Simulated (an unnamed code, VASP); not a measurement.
# One calculation of NbTe, two programs

Contents of POSCAR:

```
NbTe
1.0
    3.6273822700      0.0000000000      0.0000000000
   -1.8136911350      3.1414051951      0.0000000000
    0.0000000000      0.0000000000      3.6187977783
Te Nb
1 1
Direct
    0.6666666667      0.3333333333      0.0000000000
    0.0000000000      0.0000000000      0.5000000000
```

INCAR.step1

```
ALGO = Normal
EDIFF = 1E-5
ENCUT = 520
GGA = PE
ISIF = 2
ISMEAR = -1
LASPH = T
LREAL = F
LWAVE = T
NBANDS = 16
NELM = 60
PREC = Accurate
SIGMA = 0.05
```

Contents of INCAR.step2:

```
AEXX = 0.25
ALGO = Normal
EDIFF = 1E-7
ENCUT = 520
GGA = PE
ISIF = 2
ISMEAR = -1
ISTART = 1
LASPH = T
LCHARG = T
LELF = T
LHFCALC = T
LREAL = F
LVHAR = T
LWAVE = F
NBANDS = 16
NELM = 60
PREC = Accurate
PRECFOCK = Normal
SIGMA = 0.05
```

File KPOINTS:

```
k-points
0
Gamma
  6 6 4
```

Contents of input:

```
crystal:
  lattice:
    - [3.62738227, 0.0, 0.0]
    - [-1.813691135, 3.1414051951, 0.0]
    - [0.0, 0.0, 3.6187977783]
  atoms:
    - { symbol: Te, position: [0.6666666667, 0.3333333333, 0.0] }
    - { symbol: Nb, position: [0.0, 0.0, 0.5] }
hamiltonian:
  xc: pbe0
  pseudopotentials: { kind: paw }
kpoints:
  mp_grid: { grid: [6, 6, 4] }
scf:
  occupations: { method: fermi_dirac, width: 0.05 }
output:
  forces: true
  stress: true
  eigenvalues: true
```

Alike in both runs: task single point; functional PBE0; k mesh 6 × 6 × 4; occupations fermi-dirac, width 0.05 eV; no spin polarisation.

|  | VASP | unnamed code |
| --- | --- | --- |
| version | VASP 6.6.1 | unnamed code |
| potentials or method | VASP PAW PBE potentials, release 64 (Te, Nb_sv) | unnamed-code PAW |
| plane-wave cutoff (eV) | 520 | 420 |
| valence electrons in the cell | 19 | 29 |

VASP gave:

- gap on the k mesh at the Fermi level (eV): none
- pressure (GPa): 2.4
- traceless stress, the component that is largest in VASP (GPa): 3.71

What did the unnamed code give for the same quantities?

gap on the k mesh at the Fermi level (eV): none; pressure (GPa): 3.2; traceless stress, the component that is largest in VASP (GPa): 3.78.

A gap of «none» marks a metal or a gap that the smearing closes. With one functional, cell and mesh, what is left measures potentials, basis and numerics. VASP's potentials hold 19 valence electrons a cell and the unnamed code's 29, so a difference there can come from the potentials and not from the codes.

The k mesh is coarse, so the values compare programs but aren't converged. Spin-orbit coupling is off throughout.

Cost of the runs:

|  | VASP | unnamed code |
| --- | --- | --- |
| wall time | not given | 20 s |
| run on | 1 core | 2 threads |
| processor | Intel Xeon Platinum 8375C (Ice Lake) | AMD EPYC 7R13 (Zen 3) |
| GPUs | none | 1 NVIDIA H100 GPU |
| launch command | `mpirun -np 1 vasp_std > vasp.out` | not recorded |

Each run was timed once on a host shared with other jobs, which can slow it. A time includes anything else that the run computed. The unnamed code was a development build. These times show the scale of the cost.
